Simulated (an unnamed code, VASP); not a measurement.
# NaCl: VASP beside the unnamed code

File INCAR:

```
SYSTEM = NaCl
PREC = Accurate ; ENCUT = 500
EDIFF = 1E-6 ; ISMEAR = 0
SIGMA = 0.1 ; LREAL = .FALSE.
LASPH = .TRUE. ; NELM = 200
ALGO = Normal ; ISIF = 2
LWAVE = .FALSE. ; LCHARG = .FALSE.
ISPIN = 2 ; MAGMOM = 0 4
LORBIT = 11 ; GGA = RE
NBANDS = 18 ; GGA_COMPAT = .FALSE.
```

KPOINTS

```
regular mesh
0
G
  4 4 4
  0 0 0
```

Contents of POSCAR:

```
NaCl
1.0
    0.0000000000      2.7800224620      2.7800224620
    2.7800224620      0.0000000000      2.7800224620
    2.7800224620      2.7800224620      0.0000000000
Na Cl
1 1
Direct
    0.0000000000      0.0000000000      0.0000000000
    0.5000000000      0.5000000000      0.5000000000
```

Input for the unnamed code:

```yaml
crystal:
  lattice:
    - [0.0, 2.780022462, 2.780022462]
    - [2.780022462, 0.0, 2.780022462]
    - [2.780022462, 2.780022462, 0.0]
  atoms:
    - { symbol: Na, position: [0.0, 0.0, 0.0] }
    - { symbol: Cl, position: [0.5, 0.5, 0.5], spin: 4.0 }
basis:
  ecutwfc: 540
kpoints:
  mp_grid: { grid: [4, 4, 4] }
hamiltonian:
  xc: revpbe
scf:
  occupations: { method: gaussian, width: 0.1 }
  lower_state_search: "off"
output:
  forces: true
  stress: true
  eigenvalues: true
  populations: true
magnetization:
  spin_polarized: true
```

Alike in both runs: task single point; functional revPBE; k mesh 4 × 4 × 4; occupations gaussian, width 0.1 eV; collinear spin.

|  | VASP | unnamed code |
| --- | --- | --- |
| version | VASP 6.6.1 | unnamed code |
| potentials or method | VASP PAW PBE potentials, release 64 (Na_pv, Cl) | scalar-relativistic, plane waves, PAW |
| plane-wave cutoff (eV) | 500 | 540 |
| valence electrons in the cell | 14 | 16 |

The unnamed code gave:

- gap on the k mesh at the Fermi level (eV): 5.55
- least direct gap on the mesh (eV): 5.55
- pressure (GPa): 3.8
- net moment per atom (μB): 0.00

**Question.** Which values does VASP return?

**Answer.** gap on the k mesh at the Fermi level (eV): 5.55; least direct gap on the mesh (eV): 5.55; pressure (GPa): 3.7; net moment per atom (μB): 0.00.

VASP's potentials were made for PBE, not for revPBE. VASP's potentials hold 14 valence electrons a cell and the unnamed code's 16, so a difference there can come from the potentials and not from the codes. The unnamed code's warnings: seeded moment not kept.

The k mesh is coarse, so the values compare programs but aren't converged.

How long it took:

|  | VASP | unnamed code |
| --- | --- | --- |
| wall time | not given | 5.8 s |
| run on | 1 core | 1 thread |
| processor | Intel Xeon 8259CL | not recorded |
| launch command | `mpirun -np 1 vasp_std > vasp.out` | `dft run input.yaml --threads 1 --pin off --max-ram 1331MiB --backend cpu --events-out ev --progress --plain --runs-dir out` |

Each run was timed once on a shared host, so it is rough. A time includes anything else that the run computed. The unnamed code was a development build.
